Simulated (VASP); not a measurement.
## SnO2: single point with PBE+D3(BJ)

The system is SnO2, a slab with vacuum.

```
Sn O
1.0
     3.08991    0.00000    0.00000
    -1.54495    2.67594    0.00000
     0.00000    0.00000   22.42146
Sn O
2 4
Cartesian
  0.0000 0.0000 5.7304
  -0.5150 5.3519 10.7411
  0.0000 1.7840 6.9607
  0.0000 1.7840 4.5000
  -0.5150 3.5679 11.9715
  -0.5150 3.5679 9.5107
```

This cell differs from its parent crystal: layers slid over each other.

```json
{
 "Program": "VASP 6.6.1",
 "Task": "single point",
 "Functional": "PBE",
 "Dispersion": "D3(BJ)",
 "Potentials or basis": "VASP PAW PBE potentials, release 64 (Sn_d, O)",
 "Cutoff": "520 eV",
 "k mesh": "9 × 9 × 1",
 "Occupations": "gaussian, width 0.05 eV",
 "Spin": "no spin polarisation"
}
```

```yaml
Largest_force: 0.059 eV/Å
Band_gap_on_the_k_mesh: 0.35 eV (least direct gap 0.89 eV)
Dispersion_energy_per_atom: -0.153 eV
```

Forces on the atoms (eV/Å):
```
Sn   0.007  0.002  0.022
Sn  -0.007 -0.002 -0.022
O   -0.050  0.031  0.001
O    0.006 -0.004 -0.055
O   -0.006  0.004  0.055
O    0.050 -0.031 -0.001
```

Levels at points of the mesh, in eV from the valence-band top:
| k point | band 24 | band 25 | band 26 | band 27 | band 28 | band 29 |
| --- | --- | --- | --- | --- | --- | --- |
| (0.00, 0.00, 0.00) | -0.94 | -0.91 | -0.53 | 0.35 | 0.89 | 5.53 |

Run time: 9.9 min on 1 thread of Oxide Virtual Turin-like Processor, with other jobs on the host, peak memory 0.38 GiB.

Caveat: the cell differs from its parent crystal (layers slid over each other); semilocal functionals underestimate gaps, and a narrow one can read as zero; spin-orbit coupling is left out, which moves the levels of the heavy elements.
